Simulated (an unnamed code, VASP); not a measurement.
# Two plane-wave programs on C

POSCAR

```
C
1.0
    2.4558907252      0.0000000000      0.0000000000
   -1.2279453626      2.1268637570      0.0000000000
    0.0000000000      0.0000000000      6.9792877276
C
4
Direct
    0.0000000000      0.0000000000      0.0025000000
    0.0000000000      0.0000000000      0.5025000000
    0.3333333333      0.6666666667      0.0025000000
    0.6666666667      0.3333333333      0.5025000000
```

Contents of INCAR.step1:

```
SYSTEM = C
ALGO = Normal
EDIFF = 1E-4
ENCUT = 520
GGA = PE
ISMEAR = 0
LASPH = .TRUE.
LCHARG = .FALSE.
LREAL = .FALSE.
LWAVE = .TRUE.
NBANDS = 16
NELM = 80
PREC = Accurate
SIGMA = 0.15
```

File INCAR.step2:

```
SYSTEM = C
ALGO = Normal
EDIFF = 1E-6
ENCUT = 520
ISIF = 2
ISMEAR = 0
ISTART = 1
LASPH = .TRUE.
LCHARG = .FALSE.
LMIXTAU = .TRUE.
LREAL = .FALSE.
LWAVE = .FALSE.
METAGGA = R2SCAN
NBANDS = 16
NELM = 80
PREC = Accurate
SIGMA = 0.15
```

Contents of KPOINTS:

```
k-points
0
G
  24 24 8
  0 0 0
```

Input for the unnamed code:

```yaml
crystal:
  lattice:
    - [2.4558907252, 0.0, 0.0]
    - [-1.2279453626, 2.126863757, 0.0]
    - [0.0, 0.0, 6.9792877276]
  atoms:
    - { symbol: C, position: [0.0, 0.0, 0.0025] }
    - { symbol: C, position: [0.0, 0.0, 0.5025] }
    - { symbol: C, position: [0.3333333333, 0.6666666667, 0.0025] }
    - { symbol: C, position: [0.6666666667, 0.3333333333, 0.5025] }
basis:
  ecutwfc: 500
kpoints:
  mp_grid: { grid: [24, 24, 8] }
hamiltonian:
  xc: r2scan
scf:
  occupations: { method: gaussian, width: 0.15 }
output:
  forces: true
  stress: true
  eigenvalues: true
```

Change from the starting cell: strain -0.0100 x Voigt [0, 0, 1, 0, 0, 0], atoms carried along.

Alike in both runs: task single point; functional r2SCAN; k mesh 24 × 24 × 8; occupations gaussian, width 0.15 eV; no spin polarisation.

```csv
,VASP,unnamed code
version,VASP 6.6.1,unnamed code
potentials or method,"VASP PAW PBE potentials, release 64 (C)","scalar-relativistic, plane waves, PAW"
plane-wave cutoff (eV),520,500
valence electrons in the cell,16,16
```

VASP gave:

```
gap on the k mesh at the Fermi level (eV)                     : none
pressure (GPa)                                                : 0.7
traceless stress, the component that is largest in VASP (GPa) : -0.56
```

Problem. What did the unnamed code give for the same quantities?

Solution. gap on the k mesh at the Fermi level (eV): none; pressure (GPa): 0.1; traceless stress, the component that is largest in VASP (GPa): 0.20.

VASP's potentials were made for PBE, not for r2SCAN. A gap of «none» marks a metal or a gap that the smearing closes.

How long it took:

|  | unnamed code | VASP |
| --- | --- | --- |
| wall time | 12 s | not given |
| run on | 1 thread | 1 core |
| processor | Intel Xeon at 2.7 GHz | Intel Xeon Platinum 8488C (Sapphire Rapids) |
| launch command | `dft run input.yaml --threads 1 --pin off --max-ram 2560MiB --backend cpu --events-out ev --progress --plain --runs-dir out` | `mpirun -np 1 vasp_std > vasp.out` |

Each time is that of a single run on a host shared with other jobs, which can slow it. A run may also have computed things that aren't shown. The unnamed code was a development build.
